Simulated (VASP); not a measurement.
Here is a VASP 6.6.1 calculation.

INCAR

```
PREC = Accurate
ENCUT = 600
EDIFF = 1E-6
ISMEAR = 0
SIGMA = 0.1
LREAL = False
LASPH = True
NELM = 80
ALGO = Normal
ISIF = 3
LWAVE = False
LCHARG = False
GGA = PE
IBRION = 2
NSW = 90
EDIFFG = -0.04
```

The input KPOINTS:

```
regular mesh
0
Gamma
  6 6 4
```

POSCAR

```
Ga3F2
1.0
    3.7718549798      0.0000000000      0.0000000000
   -1.8859274899      3.2665222319      0.0000000000
    0.0000000000      0.0000000000      5.8683936615
Ga F
3 2
Direct
    0.0000000000      0.0000000000      0.0000000000
    0.3333333333      0.6666666667      0.6450000000
    0.6666666667      0.3333333333      0.3550000000
    0.3333333333      0.6666666667      0.2450000000
    0.6666666667      0.3333333333      0.7550000000
```

Potentials or basis: VASP PAW PBE potentials, release 64 (Ga_d, F).

The run is started by

```sh
$ cat potpaw_PBE.64/Ga_d/POTCAR potpaw_PBE.64/F/POTCAR > POTCAR
$ mpirun -np 1 vasp_std > vasp.out
```

(1) What does it give for the space group after relaxing (to 0.1 Å)?

(2) Predict the relaxed cell.

(3) Estimate the relaxed volume.

(4) Estimate the band gap on the k mesh.

Results:

(1) P-3m1 (No. 164).

(2) a = 3.780 Å, b = 3.780 Å, c = 7.332 Å, α = 90.00°, β = 90.00°, γ = 120.00°.

(3) 18.14 Å³/atom.

(4) zero (an odd number of electrons rules out a gap without spin polarisation).

Caveat: the volume moved by over 15 % at a fixed basis, so the end points are rough.

Time and hardware: the PBE cell relaxation behind this (5 atoms in its input) took 12 min of wall time on one MPI rank of Intel Xeon Platinum 8488C (Sapphire Rapids). The host was shared with other jobs, which can slow a run.
